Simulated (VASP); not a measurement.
# Rb3N (Fm-3m) in VASP: single point with PBE

Aim: the single point of Rb3N with PBE.

Program: VASP 6.6.1. These are calculated values, not measurements. Logs are shortened: lines on timing, memory, paths and dates and some standing lists are left out, and cuts for length are marked.

## Step 1: The cell of the first run

It takes space group Fm-3m (No. 225, cubic). Conventional cell: a = 7.889 Å, b = 7.889 Å, c = 7.889 Å, α = 90.00°, β = 90.00°, γ = 90.00°. Rb (site symmetry -43m) has 4 N at 3.42 Å and 10 Rb at 3.42 to 3.94 Å within 4.5 Å. Within 4.5 Å of Rb (site symmetry m-3m) lie 8 Rb at 3.42 Å and 6 N at 3.94 Å. Within 4.5 Å of N (site symmetry m-3m) lie 14 Rb at 3.42 to 3.94 Å.

The cell was generated, and may not be a known phase.

## Step 2: Single point, PBE

INCAR reads:

```
PREC = Accurate
ENCUT = 600
EDIFF = 1E-6
ISMEAR = 0
SIGMA = 0.15
LREAL = F
LASPH = T
NELM = 120
ALGO = Normal
ISIF = 2
LWAVE = F
LCHARG = F
GGA = PE
NBANDS = 24
GGA_COMPAT = F
```

KPOINTS reads:

```
regular mesh
0
Gamma
  3 3 3
```

POSCAR reads:

```
Rb3N
1.0
    0.0000000000      3.9447328663      3.9447328663
    3.9447328663      0.0000000000      3.9447328663
    3.9447328663      3.9447328663      0.0000000000
Rb N
3 1
Direct
    0.7500000000      0.7500000000      0.7500000000
    0.2500000000      0.2500000000      0.2500000000
    0.0000000000      0.0000000000      0.0000000000
    0.5000000000      0.5000000000      0.5000000000
```

Potentials or basis: VASP PAW PBE potentials, release 64 (Rb_sv, N).

Run with:

```console
cat potpaw_PBE.64/Rb_sv/POTCAR potpaw_PBE.64/N/POTCAR > POTCAR
mpirun -np 1 vasp_std > vasp.out
```

OUTCAR:

```text
PREC = Accurate
   ENCUT = 600
   EDIFF = 1E-6
   ISMEAR = 0
   LREAL = F
   LASPH = T
   NELM = 120
   ISIF = 2
   GGA = PE

 ion  position               nearest neighbor table
   1  0.750  0.750  0.750-   4 3.42   4 3.42   4 3.42   3 3.42   3 3.42   3 3.42   4 3.42   3 3.42
                             2 3.94   2 3.94   2 3.94   2 3.94   2 3.94   2 3.94
   2  0.250  0.250  0.250-   3 3.42   3 3.42   3 3.42   4 3.42   4 3.42   4 3.42   4 3.42   3 3.42
                             1 3.94   1 3.94   1 3.94   1 3.94   1 3.94   1 3.94
   3  0.000  0.000  0.000-   1 3.42   1 3.42   1 3.42   2 3.42   2 3.42   2 3.42   2 3.42   1 3.42

   4  0.500  0.500  0.500-   2 3.42   2 3.42   2 3.42   1 3.42   1 3.42   1 3.42   2 3.42   1 3.42

  LATTYP: Found a face centered cubic cell.
 ALAT       =     7.8894657326

  Lattice vectors:

 A1 = (   0.0000000000,   3.9447328663,   3.9447328663)
 A2 = (   3.9447328663,   0.0000000000,   3.9447328663)
 A3 = (   3.9447328663,   3.9447328663,   0.0000000000)

Analysis of symmetry for initial positions (statically):
=====================================================================
 Subroutine PRICEL returns:
 Original cell was already a primitive cell.

 Routine SETGRP: Setting up the symmetry group for a
 face centered cubic supercell.

 Subroutine GETGRP returns: Found 48 space group operations
 (whereof 48 operations were pure point group operations)
 out of a pool of 48 trial point group operations.

The static configuration has the point symmetry O_h .

Analysis of symmetry for dynamics (positions and initial velocities):
=====================================================================
 Subroutine PRICEL returns:
 Original cell was already a primitive cell.

 Routine SETGRP: Setting up the symmetry group for a
 face centered cubic supercell.

 Subroutine GETGRP returns: Found 48 space group operations
 (whereof 48 operations were pure point group operations)
 out of a pool of 48 trial point group operations.

The dynamic configuration has the point symmetry O_h .

 Subroutine INISYM returns: Found 48 space group operations
 (whereof 48 operations are pure point group operations),
 and found     1 'primitive' translations

----------------------------------------------------------------------------------------

                                     Primitive cell

[... 72 lines left out ...]
   NELM   =    120;   NELMIN=  2; NELMDL= -5     # of ELM steps
   EDIFF  = 0.1E-05   stopping-criterion for ELM
   LREAL  =      F    real-space projection
   EDIFFG = 0.1E-04   stopping-criterion for IOM
   NSW    =      0    number of steps for IOM
   IBRION =     -1    ionic relax: 0-MD 1-quasi-New 2-CG
   NFREE  =      0    steps in history (QN), initial steepest desc. (CG)
   ISIF   =      2    stress and relaxation
   ISYM   =      2    0-nonsym 1-usesym 2-fastsym
   POTIM  = 0.5000    time-step for ionic-motion
   TEBEG  =    0.0;   TEEND  =   0.0 temperature during run
   PSTRESS=    0.0 pullay stress
   NELECT =      32.0000    total number of electrons
   NUPDOWN=      -1.0000    fix difference up-down
   EMIN   =  10.00;   EMAX   =-10.00  energy-range for DOS
   EFERMI =   0.00;   METHOD = LEGACY
   ISMEAR =     0;   SIGMA  =   0.15  broadening in eV -4-tet -1-fermi 0-gaus
   EFERMI_NEDOS =   21; number of points for ismear=-14 and -15
   IALGO  =     38    algorithm
   IMIX   =      4    mixing-type and parameters
     AMIX     =   0.40;   BMIX     =  1.00
     AMIX_MAG =   1.60;   BMIX_MAG =  1.00
  volume/ion in A,a.u.               =      30.69       207.12
  Fermi-wavevector in a.u.,A,eV,Ry     =   1.045756  1.976193 14.879421  1.093607
  Thomas-Fermi vector in A             =   2.180566
   LORBIT       =      0    0 simple, 1 ext, 2 COOP (PROOUT), +10 PAW based schemes
   GGA     = PE    functional components
   LHFCALC =     F    Hartree Fock is set to
   AEXX    =    0.0000 exact exchange contribution
   IVDW    =     0    specifies the selected vdW correction
   LEPSILON=     F    determine dielectric tensor
   LRPA    =     F    only Hartree local field effects (RPA)
 non-spin polarized calculation
 Gauss-broadening in eV      SIGMA  =   0.15
  energy-cutoff  :      600.00
  volume of cell :      122.77
 maximum number of plane-waves:      4111
 NGX is ok and might be reduce to    48

 number of electron      32.0000000 magnetization

 Free energy of the ion-electron system (eV)
  ---------------------------------------------------
  ext. energy  EPLUGINS =         0.00000000
  ---------------------------------------------------
  free energy    TOTEN  =        -7.64105494 eV

  energy without entropy =       -7.62620978  energy(sigma->0) =       -7.63363236

 E-fermi :   2.1098     XC(G=0):  -8.2540

 val. band max:        1.9615356455   @ k =   0.3333   0.3333   0.0000
 cond. band min:       3.6327259661   @ k =   0.0000   0.0000   0.0000
 fundamental gap:      1.6711903207
 Fermi energy:         2.1098324964

 k-point     1 :       0.0000    0.0000    0.0000
  band No.  band energies     occupation
      1     -27.3783      2.00000
      2     -26.2459      2.00000
      3     -26.1885      2.00000
      4     -11.6221      2.00000
      5     -11.6221      2.00000
      6     -11.6221      2.00000
[... 97 lines left out ...]
     23       6.4523      0.00000
     24       6.6230      0.00000

------------------------ aborting loop because EDIFF is reached ----------------------------------------

  FORCE on cell =-STRESS in cart. coord.  units (eV):
  Direction    XX          YY          ZZ          XY          YZ          ZX
  --------------------------------------------------------------------------------------
  -------------------------------------------------------------------------------------
  Total        0.1843636      0.1843636      0.1843636     -0.0000000     -0.0000000      0.0000000
  in kB        2.4060405      2.4060405      2.4060405     -0.0000000     -0.0000000      0.0000000
  external PRESSURE =       2.4060405 kB  Pullay stress =       0.0000000 kB

 VOLUME and BASIS-vectors are now :
 -----------------------------------------------------------------------------
  energy-cutoff  :      600.00
  volume of cell :      122.77
      direct lattice vectors                 reciprocal lattice vectors
     0.000000000  3.944732866  3.944732866    -0.126751295  0.126751295  0.126751295
     3.944732866  0.000000000  3.944732866     0.126751295 -0.126751295  0.126751295
     3.944732866  3.944732866  0.000000000     0.126751295  0.126751295 -0.126751295

 POSITION                                       TOTAL-FORCE (eV/Angst)
 -----------------------------------------------------------------------------------
      5.91710      5.91710      5.91710         0.000000      0.000000      0.000000
      1.97237      1.97237      1.97237        -0.000000     -0.000000     -0.000000
      0.00000      0.00000      0.00000         0.000000     -0.000000      0.000000
      3.94473      3.94473      3.94473         0.000000     -0.000000      0.000000
 -----------------------------------------------------------------------------------
    total drift:                               -0.000000     -0.000000     -0.000000

  FREE ENERGIE OF THE ION-ELECTRON SYSTEM (eV)
  ---------------------------------------------------
  free  energy   TOTEN  =        -7.6410549391 eV

  energy  without entropy=       -7.6262097844  energy(sigma->0) =       -7.63363236
```

It took 28 s on 1 thread of Intel Xeon 8481C, shared host; peak memory 0.3 GiB.

Results:

```yaml
Free_energy: -7.6411 eV
Pressure: 0.2 GPa
Band_gap_on_the_k_mesh: zero (bands 16 and 17 overlap by 0.20 eV)
```

Caveat: the k points lie up to 0.46 Å⁻¹ apart; semilocal functionals underestimate gaps, and a narrow one can read as zero.

The gap in the log of VASP goes by the Fermi energy; the results here count the filled bands.